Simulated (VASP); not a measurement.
Runs of VASP 6.6.1 on Mg3SiN. The structure is that of space group Pm-3m (No. 221), or close to it. The cells are those of the table. The cell was generated, and may not be a known phase.

| spin | cell | k mesh | gap on the mesh (eV) | pressure (GPa) |
| --- | --- | --- | --- | --- |
| off | a = 4.247 Å, 5 atoms | 4 × 4 × 4 | none | (a) |
| off | a = 4.251 Å, 5 atoms | 10 × 10 × 10 | none | -0.3 |
| collinear, ferromagnetic start | a = 4.358 Å, 5 atoms | 4 × 4 × 4 | none | -5.7 |
| off | a = 4.358 Å, 5 atoms | 4 × 4 × 4 | none | -5.7 |

Alike in all rows: task single point; level PBE; potentials or basis VASP PAW PBE potentials, release 64 (Mg, Si, N); cutoff (eV) 600; smearing gaussian 0.1 eV.

Problem. Fill in the values left out.

Solution. (a) -0.2.

Caveats: some runs use coarse meshes.

A gap of «none» marks levels without a gap at the run's occupations.

Run times: 4 timed runs behind this (PBE single point; inputs of 5 atoms) took 17 to 51 s of wall time each, on one MPI rank of Intel Xeon 8481C. Launch command: `mpirun -np 1 vasp_std > vasp.out`. The hosts were shared with other jobs.
